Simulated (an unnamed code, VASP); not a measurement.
## One calculation of Na, two programs

Contents of INCAR:

```
SYSTEM = Na
PREC = Accurate
ENCUT = 520
EDIFF = 1E-7
ISMEAR = -1
SIGMA = 0.1
LREAL = .FALSE.
LASPH = .TRUE.
NELM = 100
ALGO = Normal
ISIF = 2
LWAVE = .FALSE.
LCHARG = .FALSE.
GGA = CA
NBANDS = 18
```

Contents of KPOINTS:

```
regular mesh
0
G
  7 7 10
  0 0 0
```

The input POSCAR:

```
Na
1.0
    5.8920983305      0.0000000000      0.0000000000
   -2.9460491653      5.1027068358      0.0000000000
    0.0000000000      0.0000000000      3.4840920391
Na
3
Direct
    1.0000000000      1.0000000000      0.0000000000
    0.3333333333      0.6666666667      0.5000000000
    0.6666666667      0.3333333333      0.5000000000
```

Input for the unnamed code:

```yaml
crystal:
  lattice:
    - [5.8920983305, 0.0, 0.0]
    - [-2.9460491653, 5.1027068358, 0.0]
    - [0.0, 0.0, 3.4840920391]
  atoms:
    - { symbol: Na, position: [1.0, 1.0, 0.0] }
    - { symbol: Na, position: [0.3333333333, 0.6666666667, 0.5] }
    - { symbol: Na, position: [0.6666666667, 0.3333333333, 0.5] }
hamiltonian:
  xc: lda
  pseudopotentials:
    kind: paw
    paw:
      Na: "pseudopotentials/Na.paw"
basis:
  ecutwfc: 420
  fft_grid_basis: typed
kpoints:
  mp_grid: { grid: [7, 7, 10], shift: [0, 0, 0] }
magnetization:
  spin_polarized: false
scf:
  occupations: { method: fermi_dirac, width: 0.1 }
  lower_state_search: "off"
output:
  stress: true
```

Alike in both runs: task single point; functional LDA; k mesh 7 × 7 × 10; occupations fermi-dirac, width 0.1 eV; no spin polarisation.

|  | VASP | unnamed code |
| --- | --- | --- |
| version | VASP 6.6.1 | unnamed code |
| potentials or method | VASP PAW LDA potentials, release 64 (Na_pv), cutoff 520 eV | plane waves (420 eV) with PAW, scalar-relativistic |
| valence electrons in the cell | 21 | 27 |

|  | VASP | unnamed code | unnamed code less VASP |
| --- | --- | --- | --- |
| pressure (GPa) | -0.3 | -0.3 | +0.02 |
| traceless stress, the component that is largest in VASP (GPa) | 0.13 | 0.13 | +0.001 |

LDA's correlation is that of Perdew and Zunger in VASP and of Perdew and Wang (1992) in the unnamed code. VASP's potentials hold 21 valence electrons a cell and the unnamed code's 27, so a difference there can come from the potentials and not from the codes.
